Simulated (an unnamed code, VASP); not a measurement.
## WSe2: VASP beside the unnamed code

POSCAR

```
WSe2
1.0
    3.4469991556      0.0000000000      0.0000000000
   -1.7234995778      2.8703738804      0.0000000000
    0.0000000000      0.0000000000     31.2377754424
W Se
1 2
Direct
    0.3317093867      0.6634187735      0.2881127056
    0.6674786400      0.3349572799      0.3405453142
    0.6674786400      0.3349572799      0.2356800970
```

INCAR.step1

```
  PREC = Accurate
  ENCUT = 440
  ISMEAR = 0
  SIGMA = 0.01
  LREAL = F
  LASPH = T
  NELM = 120
  LDIPOL = T
  IDIPOL = 3
  DIPOL = 0.5 0.5 0.288
  NBANDS = 20
  GGA = PE
  ALGO = Normal
  EDIFF = 1E-5
  LWAVE = T
  LCHARG = F
  GGA_COMPAT = F
  NELMDL = -8
```

Contents of INCAR.step2:

```
  PREC = Accurate
  ENCUT = 440
  EDIFF = 1E-6
  ISMEAR = 0
  SIGMA = 0.01
  LREAL = F
  LASPH = T
  NELM = 120
  ALGO = Normal
  ISIF = 2
  LWAVE = F
  LCHARG = F
  LDIPOL = T
  IDIPOL = 3
  DIPOL = 0.5 0.5 0.288
  METAGGA = R2SCAN
  LMIXTAU = T
  NBANDS = 20
  ISTART = 1
  GGA_COMPAT = F
```

Contents of KPOINTS:

```
regular mesh
0
Gamma
  12 12 1
```

Input for the unnamed code:

```yaml
crystal:
  lattice:
    - [3.4469991556, 0.0, 0.0]
    - [-1.7234995778, 2.8703738804, 0.0]
    - [0.0, 0.0, 31.2377754424]
  atoms:
    - { symbol: W, position: [0.3317093867, 0.6634187735, 0.2881127056] }
    - { symbol: Se, position: [0.66747864, 0.3349572799, 0.3405453142] }
    - { symbol: Se, position: [0.66747864, 0.3349572799, 0.235680097] }
  periodic: [true, true, false]
kpoints:
  mp_grid: { grid: [12, 12, 1] }
  band_path:
    path:
      - [0.0, 0.0, 0.0]
      - [0.5, 0.0, 0.0]
      - [0.3333333333, 0.3333333333, 0.0]
      - [0.34375, 0.328125, 0.0]
      - [0.348958, 0.325521, 0.0]
    npoints: 1
hamiltonian:
  xc: r2scan
scf:
  occupations: { method: fixed }
  n_extra_bands: 4
output:
  forces: true
  stress: true
  eigenvalues: true
```

Change from the starting cell: uniaxial_x strain +4.0%.

Alike in both runs: task single point; functional r2SCAN; k mesh 12 × 12 × 1; no spin polarisation.

```csv
,VASP,unnamed code
version,VASP 6.6.1,unnamed code
potentials or method,"VASP PAW PBE potentials, release 64 (W_sv, Se)","plane waves, PAW"
plane-wave cutoff (eV),440,500
occupations,"gaussian, width 0.01 eV",fixed
valence electrons in the cell,26,46
```

|  | VASP | unnamed code | unnamed code less VASP |
| --- | --- | --- | --- |
| gap on the k mesh at the Fermi level (eV) | 1.40 | 1.40 | +0.001 |
| rms of the force components (eV/Å) | 0.019 | 0.000 | -0.0189 |

VASP's potentials were made for PBE, not for r2SCAN. Atom by atom the forces differ by 0.019 eV/Å (rms over components). VASP's potentials hold 26 valence electrons a cell and the unnamed code's 46, so a difference there can come from the potentials and not from the codes.

Neither program's run includes spin-orbit coupling.

Run times:

- unnamed code: 33 s of wall time on 2 threads of an AMD EPYC 7R13 (Zen 3), started by `dft run input.yaml --threads 2 --pin off --max-ram 20275MiB --backend cpu --events-out ev --progress --plain --runs-dir out`.

Each run was timed once on a shared host, so it is rough. A run may also have computed things that aren't shown. The unnamed code was a development build.
